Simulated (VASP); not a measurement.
Runs of VASP 6.6.1 on Ca. The structure is that of space group Fd-3m (No. 227), or close to it. The cells are those of the table. This isn't the form of Ca at room conditions, which is fcc.

| level | cell | gap on the mesh (eV) | pressure (GPa) |
| --- | --- | --- | --- |
| PBEsol | a = 5.642 Å, angles 60.0°, 2 atoms | none | 0.9 |
| PBEsol | a = 5.411 Å, angles 60.0°, 2 atoms | none | 1.6 |
| PBEsol | a = 4.388 Å, angles 60.0°, 2 atoms | none | 5.0 |
| PBE | a = 5.159 Å, angles 60.0°, 2 atoms | none | 2.9 |
| PBEsol | a = 4.880 Å, angles 60.0°, 2 atoms | none | 3.6 |
| PBEsol | a = 5.159 Å, angles 60.0°, 2 atoms | none | (a) |
| PBEsol | a = 4.564 Å, angles 60.0°, 2 atoms | none | (b) |

Alike in all rows: task single point; potentials or basis VASP PAW PBE potentials, release 64 (Ca_sv); no spin polarisation; k mesh 9 × 9 × 9; cutoff (eV) 520; smearing fermi-dirac 0.05 eV.

Task: Fill in the values left out.

Result: (a) 2.4; (b) 4.7.

Caveats: the PAW data sets were made with another functional, which shifts forces and pressure a little (at least some runs); the cell stands under pressure (at least some runs).

A gap of «none» marks levels without a gap at the run's occupations.

Wall time of the runs with 2 atoms in the input: PBEsol single point (6 runs), 40 to 82 s each; PBE single point, 61 s. They ran on one MPI rank of Intel Xeon Platinum 8175M (Skylake/Cascade Lake). Launch command: `mpirun -np 1 vasp_std > vasp.out`. The times give a sense of scale, and aren't a controlled comparison. The hosts were shared with other jobs, which can slow a run.
